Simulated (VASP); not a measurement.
# BaTiO3 (P4mm) in VASP: single point with r2SCAN

Aim: the single point of BaTiO3 with r2SCAN.

Everything below comes from runs of VASP 6.6.1. Logs are shortened: lines on timing, memory, paths and dates and some standing lists are left out, and cuts for length are marked.

### 1 The cell of the first run

It takes space group P4mm (No. 99, tetragonal). The conventional cell has a = 3.891 Å, b = 3.891 Å, c = 4.028 Å, α = 90.00°, β = 90.00°, γ = 90.00°. Within 3.6 Å of Ba (site symmetry 4mm) lie 12 O at 2.74 to 2.86 Å and 8 Ti at 3.37 to 3.45 Å. Ti (site symmetry 4mm) has 6 O at 1.78 to 2.24 Å within 2.4 Å. O (site symmetry 4mm) has 2 Ti at 1.78 to 2.24 Å within 2.4 Å. O (site symmetry 2mm) has 2 Ti at 1.95 Å within 2.6 Å.

### 2 Single point, r2SCAN (12.20 Å³/atom)

POSCAR

```
BaTiO3
1.0
    3.8912737025      0.0000000000      0.0000000000
    0.0000000000      3.8912737025      0.0000000000
    0.0000000000      0.0000000000      4.0282820830
Ba Ti O
1 1 3
Direct
    0.0000000000      0.0000000000     -0.0043576223
    0.5000000000      0.5000000000      0.4775257951
    0.5000000000      0.5000000000      0.0345450507
    0.5000000000      0.0000000000      0.5176433883
    0.0000000000      0.5000000000      0.5176433883
```

INCAR.step1

```
SYSTEM = BaTiO3
PREC = Accurate
ENCUT = 1480
ISMEAR = 0
SIGMA = 0.01
LREAL = .FALSE.
LASPH = .TRUE.
NELM = 120
NBANDS = 28
GGA = PE
ALGO = Normal
EDIFF = 1E-5
LWAVE = .TRUE.
LCHARG = .FALSE.
GGA_COMPAT = .FALSE.
```

INCAR.step2

```
SYSTEM = BaTiO3
PREC = Accurate
ENCUT = 1480
EDIFF = 1E-6
ISMEAR = 0
SIGMA = 0.01
LREAL = .FALSE.
LASPH = .TRUE.
NELM = 120
ALGO = Normal
ISIF = 2
LWAVE = .FALSE.
LCHARG = .FALSE.
METAGGA = R2SCAN
LMIXTAU = .TRUE.
NBANDS = 28
ISTART = 1
GGA_COMPAT = .FALSE.
```

KPOINTS

```
Automatic mesh
0
G
  6 6 6
  0 0 0
```

Potentials or basis: VASP PAW PBE potentials, release 64 (Ba_sv, Ti_sv, O_h).

Command:

```
cat potpaw_PBE.64/Ba_sv/POTCAR potpaw_PBE.64/Ti_sv/POTCAR potpaw_PBE.64/O_h/POTCAR > POTCAR
cp INCAR.step1 INCAR
mpirun -np 1 vasp_std > vasp.out
cp INCAR.step2 INCAR
mpirun -np 1 vasp_std > vasp.out
```

OUTCAR:

```text
SYSTEM = BaTiO3
   PREC = Accurate
   ENCUT = 1480
   EDIFF = 1E-6
   ISMEAR = 0
   LREAL = .FALSE.
   LASPH = .TRUE.
   NELM = 120
   ISIF = 2
   METAGGA = R2SCAN
   ISTART = 1

 ion  position               nearest neighbor table
   1  0.000  0.000  0.996-   4 2.74   5 2.74   5 2.74   4 2.74   3 2.76   3 2.76   3 2.76   3 2.76
                             4 2.86   5 2.86   5 2.86   4 2.86   2 3.37   2 3.37   2 3.37   2 3.37
   2  0.500  0.500  0.478-   3 1.78   4 1.95   5 1.95   4 1.95   5 1.95   1 3.37   1 3.37   1 3.37
                             1 3.37   1 3.45   1 3.45   1 3.45   1 3.45
   3  0.500  0.500  0.035-   2 1.78   1 2.76   1 2.76   1 2.76   1 2.76
   4  0.500  0.000  0.518-   2 1.95   2 1.95   1 2.74   1 2.74   1 2.86   1 2.86
   5  0.000  0.500  0.518-   2 1.95   2 1.95   1 2.74   1 2.74   1 2.86   1 2.86

  LATTYP: Found a simple tetragonal cell.
 ALAT       =     3.8912737025
 C/A-ratio  =     1.0352091348

  Lattice vectors:

 A1 = (   3.8912737025,   0.0000000000,   0.0000000000)
 A2 = (   0.0000000000,   3.8912737025,   0.0000000000)
 A3 = (   0.0000000000,   0.0000000000,   4.0282820830)

Analysis of symmetry for initial positions (statically):
=====================================================================
 Subroutine PRICEL returns:
 Original cell was already a primitive cell.

 Routine SETGRP: Setting up the symmetry group for a
 simple tetragonal supercell.

 Subroutine GETGRP returns: Found  8 space group operations
 (whereof  8 operations were pure point group operations)
 out of a pool of 16 trial point group operations.

The static configuration has the point symmetry C_4v.

Analysis of symmetry for dynamics (positions and initial velocities):
=====================================================================
 Subroutine PRICEL returns:
 Original cell was already a primitive cell.

 Routine SETGRP: Setting up the symmetry group for a
 simple tetragonal supercell.

 Subroutine GETGRP returns: Found  8 space group operations
 (whereof  8 operations were pure point group operations)
 out of a pool of 16 trial point group operations.

The dynamic configuration has the point symmetry C_4v.

 Subroutine INISYM returns: Found  8 space group operations
 (whereof  8 operations are pure point group operations),
 and found     1 'primitive' translations

----------------------------------------------------------------------------------------

                                     Primitive cell

  volume of cell :      60.9963

  direct lattice vectors                    reciprocal lattice vectors
     3.891273702  0.000000000  0.000000000     0.256985264  0.000000000  0.000000000
     0.000000000  3.891273702  0.000000000     0.000000000  0.256985264  0.000000000
     0.000000000  0.000000000  4.028282083     0.000000000  0.000000000  0.248244780

  length of vectors
     3.891273702  3.891273702  4.028282083     0.256985264  0.256985264  0.248244780

  position of ions in fractional coordinates (direct lattice)
     0.000000000  0.000000000  0.995642378
     0.500000000  0.500000000  0.477525795
     0.500000000  0.500000000  0.034545051
     0.500000000  0.000000000  0.517643388
     0.000000000  0.500000000  0.517643388

  ion indices of the primitive-cell ions
   primitive index   ion index
                 1           1
                 2           2
                 3           3
                 4           4
                 5           5

----------------------------------------------------------------------------------------

 KPOINTS: Automatic mesh

Automatic generation of k-mesh.
 Grid dimensions read from file:
 generate k-points for:    6    6    6

 Generating k-lattice:

  Cartesian coordinates                     Fractional coordinates (reciprocal lattice)
     0.042830877  0.000000000  0.000000000     0.166666667  0.000000000  0.000000000
     0.000000000  0.042830877  0.000000000     0.000000000  0.166666667  0.000000000
     0.000000000  0.000000000  0.041374130     0.000000000  0.000000000  0.166666667

  Length of vectors
     0.042830877  0.042830877  0.041374130

  Shift w.r.t. Gamma in fractional coordinates (k-lattice)
     0.000000000  0.000000000  0.000000000

 Subroutine IBZKPT returns following result:
 ===========================================

 Found     40 irreducible k-points:

 Following reciprocal coordinates:
            Coordinates               Weight
  0.000000  0.000000  0.000000      1.000000
  0.166667  0.000000  0.000000      4.000000
  0.333333  0.000000  0.000000      4.000000
  0.500000  0.000000  0.000000      2.000000
  0.166667  0.166667  0.000000      4.000000
  0.333333  0.166667  0.000000      8.000000
[... 16 lines left out ...]
  0.333333  0.000000  0.333333      8.000000
  0.500000  0.000000  0.333333      4.000000
 [... further k-points ...]
   k-points           NKPTS =     40   k-points in BZ     NKDIM =     40   number of bands    NBANDS=     28
   number of dos      NEDOS =    301   number of ions     NIONS =      5
   total plane-waves  NPLWV = 135000
   dimension x,y,z NGX =    50 NGY =   50 NGZ =   54
   dimension x,y,z NGXF=   100 NGYF=  100 NGZF=  108
   ions per type =               1   1   3
   NGX,Y,Z   is equivalent  to a cutoff of  21.36, 21.36, 22.29 a.u.
   NGXF,Y,Z  is equivalent  to a cutoff of  42.72, 42.72, 44.57 a.u.
 SYSTEM =  BaTiO3
   PREC   = accura    normal or accurate (medium, high low for compatibility)
   ISTART =      1    job   : 0-new  1-cont  2-samecut
   ICHARG =      0    charge: 1-file 2-atom 10-const
   ISPIN  =      1    spin polarized calculation?
   LNONCOLLINEAR =      F non collinear calculations
   LSORBIT =      F    spin-orbit coupling
   LASPH  =      T    aspherical Exc in radial PAW
   ENCUT  = 1480.0 eV 108.78 Ry   10.43 a.u.  12.21 12.21 12.64*2*pi/ulx,y,z
   NELM   =    120;   NELMIN=  2; NELMDL=  0     # of ELM steps
   EDIFF  = 0.1E-05   stopping-criterion for ELM
   LREAL  =      F    real-space projection
   EDIFFG = 0.1E-04   stopping-criterion for IOM
   NSW    =      0    number of steps for IOM
   IBRION =     -1    ionic relax: 0-MD 1-quasi-New 2-CG
   NFREE  =      0    steps in history (QN), initial steepest desc. (CG)
   ISIF   =      2    stress and relaxation
   ISYM   =      2    0-nonsym 1-usesym 2-fastsym
   POTIM  = 0.5000    time-step for ionic-motion
   TEBEG  =    0.0;   TEEND  =   0.0 temperature during run
   PSTRESS=    0.0 pullay stress
   NELECT =      40.0000    total number of electrons
   NUPDOWN=      -1.0000    fix difference up-down
   EMIN   =  10.00;   EMAX   =-10.00  energy-range for DOS
   EFERMI =   0.00;   METHOD = LEGACY
   ISMEAR =     0;   SIGMA  =   0.01  broadening in eV -4-tet -1-fermi 0-gaus
   EFERMI_NEDOS =   21; number of points for ismear=-14 and -15
   IALGO  =     38    algorithm
   IMIX   =      4    mixing-type and parameters
     AMIX     =   0.40;   BMIX     =  1.00
     AMIX_MAG =   1.60;   BMIX_MAG =  1.00
  volume/ion in A,a.u.               =      12.20        82.32
  Fermi-wavevector in a.u.,A,eV,Ry     =   1.422308  2.687773 27.524046  2.022960
  Thomas-Fermi vector in A             =   2.543026
   LORBIT       =      0    0 simple, 1 ext, 2 COOP (PROOUT), +10 PAW based schemes
   METAGGA = R2SCAN    functional components
   LHFCALC =     F    Hartree Fock is set to
   AEXX    =    0.0000 exact exchange contribution
   IVDW    =     0    specifies the selected vdW correction
   LEPSILON=     F    determine dielectric tensor
   LRPA    =     F    only Hartree local field effects (RPA)
 non-spin polarized calculation
 Gauss-broadening in eV      SIGMA  =   0.01
  energy-cutoff  :     1480.00
  volume of cell :       61.00
 maximum number of plane-waves:      7940
 NGX is ok and might be reduce to    50

 number of electron      39.9999998 magnetization

 Free energy of the ion-electron system (eV)
  ---------------------------------------------------
  ext. energy  EPLUGINS =         0.00000000
  ---------------------------------------------------
  free energy    TOTEN  =       -74.11008588 eV

  energy without entropy =      -74.11008588  energy(sigma->0) =      -74.11008588

 E-fermi :   4.5535     XC(G=0): -12.1901

 val. band max:        4.4591447273   @ k =   0.5000   0.5000   0.5000
 cond. band min:       6.8269537589   @ k =   0.0000   0.0000   0.0000
 fundamental gap:      2.3678090315
 Fermi energy:         4.5534684714

 k-point     1 :       0.0000    0.0000    0.0000
  band No.  band energies     occupation
      1     -54.0462      2.00000
      2     -29.3744      2.00000
      3     -29.2394      2.00000
      4     -29.2394      2.00000
      5     -21.1183      2.00000
      6     -13.6556      2.00000
[... 20 lines left out ...]
     27      10.1771      0.00000
     28      13.1384      0.00000

 k-point     2 :       0.1667    0.0000    0.0000
  band No.  band energies     occupation
      1     -54.0457      2.00000
      2     -29.3736      2.00000
      3     -29.2612      2.00000
      4     -29.2386      2.00000
      5     -21.0738      2.00000
      6     -13.6975      2.00000
[... 20 lines left out ...]
     27      10.7409      0.00000
     28      13.7868      0.00000

 k-point     3 :       0.3333    0.0000    0.0000
  band No.  band energies     occupation
      1     -54.0448      2.00000
      2     -29.3718      2.00000
      3     -29.3045      2.00000
      4     -29.2371      2.00000
      5     -20.9819      2.00000
      6     -13.8880      2.00000
[... 20 lines left out ...]
     27      12.0313      0.00000
     28      13.4757      0.00000

 k-point     4 :       0.5000    0.0000    0.0000
  band No.  band energies     occupation
      1     -54.0444      2.00000
      2     -29.3710      2.00000
      3     -29.3259      2.00000
      4     -29.2363      2.00000
      5     -20.9345      2.00000
      6     -14.0037      2.00000
[... 20 lines left out ...]
     27      12.9311      0.00000
     28      13.3906      0.00000

 k-point     5 :       0.1667    0.1667    0.0000
  band No.  band energies     occupation
      1     -54.0453      2.00000
      2     -29.3727      2.00000
      3     -29.2608      2.00000
      4     -29.2598      2.00000
      5     -21.0334      2.00000
      6     -13.6873      2.00000
[... 20 lines left out ...]
     27      11.1678      0.00000
     28      13.8394      0.00000

 k-point     6 :       0.3333    0.1667    0.0000
  band No.  band energies     occupation
      1     -54.0444      2.00000
      2     -29.3711      2.00000
      3     -29.3033      2.00000
      4     -29.2585      2.00000
      5     -20.9504      2.00000
      6     -13.7856      2.00000
[... 463 lines left out ...]
      5     -21.0091      2.00000
      6     -13.8704      2.00000
[... 20 lines left out ...]
     27      11.9070      0.00000
     28      13.5764      0.00000

 k-point    22 :       0.1667    0.0000    0.3333
  band No.  band energies     occupation
      1     -54.0449      2.00000
      2     -29.4172      2.00000
      3     -29.2593      2.00000
      4     -29.2371      2.00000
      5     -20.9764      2.00000
      6     -13.7577      2.00000
[... 20 lines left out ...]
     27      12.4430      0.00000
     28      13.9843      0.00000

 k-point    23 :       0.3333    0.0000    0.3333
  band No.  band energies     occupation
      1     -54.0440      2.00000
      2     -29.4146      2.00000
      3     -29.3017      2.00000
      4     -29.2356      2.00000
      5     -20.9094      2.00000
      6     -13.5955      2.00000
[... 20 lines left out ...]
     27      13.6210      0.00000
     28      13.9730      0.00000

 k-point    24 :       0.5000    0.0000    0.3333
  band No.  band energies     occupation
      1     -54.0436      2.00000
      2     -29.4133      2.00000
      3     -29.3227      2.00000
      4     -29.2348      2.00000
      5     -20.8750      2.00000
      6     -13.5759      2.00000
[... 20 lines left out ...]
     27      13.4571      0.00000
     28      14.7604      0.00000

 [... further k-points ...]

------------------------ aborting loop because EDIFF is reached ----------------------------------------

  FORCE on cell =-STRESS in cart. coord.  units (eV):
  Direction    XX          YY          ZZ          XY          YZ          ZX
  --------------------------------------------------------------------------------------
  -------------------------------------------------------------------------------------
  Total        5.6269324      5.6269324      5.5543391      0.0000000     -0.0000000      0.0000000
  in kB      147.8015017    147.8015017    145.8947086      0.0000000     -0.0000000      0.0000000
  external PRESSURE =     147.1659040 kB  Pullay stress =       0.0000000 kB

 VOLUME and BASIS-vectors are now :
 -----------------------------------------------------------------------------
  energy-cutoff  :     1480.00
  volume of cell :       61.00
      direct lattice vectors                 reciprocal lattice vectors
     3.891273702  0.000000000  0.000000000     0.256985264  0.000000000  0.000000000
     0.000000000  3.891273702  0.000000000     0.000000000  0.256985264  0.000000000
     0.000000000  0.000000000  4.028282083     0.000000000  0.000000000  0.248244780

 POSITION                                       TOTAL-FORCE (eV/Angst)
 -----------------------------------------------------------------------------------
      0.00000      0.00000      4.01073         0.000000      0.000000      0.104728
      1.94564      1.94564      1.92361        -0.000000      0.000000      0.761341
      1.94564      1.94564      0.13916        -0.000000     -0.000000     -0.935244
      1.94564      0.00000      2.08521        -0.000000      0.000000      0.034587
      0.00000      1.94564      2.08521         0.000000      0.000000      0.034587
 -----------------------------------------------------------------------------------
    total drift:                                0.000000     -0.000000      0.000079

  FREE ENERGIE OF THE ION-ELECTRON SYSTEM (eV)
  ---------------------------------------------------
  free  energy   TOTEN  =       -74.1100858765 eV

  energy  without entropy=      -74.1100858765  energy(sigma->0) =      -74.11008588
```

Wall time 13 min (1 thread of Intel Xeon Platinum 8488C (Sapphire Rapids), shared host); peak memory 0.62 GiB.

Results:

- Free energy: -74.1101 eV
- Pressure: 14.7 GPa
- Largest force: 0.935 eV/Å
- Band gap on the k mesh: 2.37 eV (least direct gap 2.84 eV)

Forces on the atoms (eV/Å):
```
Ba   0.000  0.000  0.105
Ti   0.000  0.000  0.761
O    0.000  0.000 -0.935
O    0.000  0.000  0.035
O    0.000  0.000  0.035
```

Caveat: the cell stands under pressure; the PAW data sets were made with another functional, which shifts forces and pressure a little; spin-orbit coupling is left out, which moves the levels of the heavy elements.
